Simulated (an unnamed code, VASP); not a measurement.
**One calculation of Si, two programs**

```
Si
1.0
     0.00000    0.00000    4.99382
     5.28423    0.00000    0.00000
    -2.64212    4.57628    0.00000
Si
8
Direct
  0.98498 0.00000 0.00000
  0.50000 0.00000 0.00000
  0.00000 0.00000 0.50000
  0.50000 0.00000 0.50000
  0.00000 0.50000 0.00000
  0.50000 0.50000 0.00000
  0.00000 0.50000 0.50000
  0.50000 0.50000 0.50000
```

Alike in both runs: task single point; functional PBE; k mesh 12 × 12 × 12; occupations gaussian, width 0.15 eV; no spin polarisation.

|  | VASP | unnamed code |
| --- | --- | --- |
| version | VASP 6.6.1 | unnamed code |
| potentials or method | VASP PAW PBE potentials, release 64 (Si) | scalar-relativistic, plane waves, PAW |
| plane-wave cutoff (eV) | 520 | 420 |
| valence electrons in the cell | 32 | 32 |

The unnamed code gave:

```
gap on the k mesh at the Fermi level (eV)                     : none
pressure (GPa)                                                : 0.1
traceless stress, the component that is largest in VASP (GPa) : -1.12
rms of the force components (eV/Å)                            : 0.121
```

Question: Estimate VASP's values.

Answer: gap on the k mesh at the Fermi level (eV): none; pressure (GPa): 0.1; traceless stress, the component that is largest in VASP (GPa): -1.12; rms of the force components (eV/Å): 0.120.

Atom by atom the forces differ by 0.000 eV/Å (rms over components). A gap of «none» marks a metal or a gap that the smearing closes. With one functional, cell and mesh, what is left measures potentials, basis and numerics.

Run times:

|  | VASP | unnamed code |
| --- | --- | --- |
| wall time | not given | 13 s |
| run on | 1 core | 1 thread |
| processor | Intel Xeon 8259CL | Intel Xeon 6975P-C (Granite Rapids) |
| launch command | `mpirun -np 1 vasp_std > vasp.out` | `dft run input.yaml --threads 1 --pin off --max-ram 2560MiB --backend cpu --events-out ev --progress --plain --runs-dir out` |

Each time is that of a single run on a host shared with other jobs, which can slow it. A run may also have computed things that aren't shown. The unnamed code was a development build.
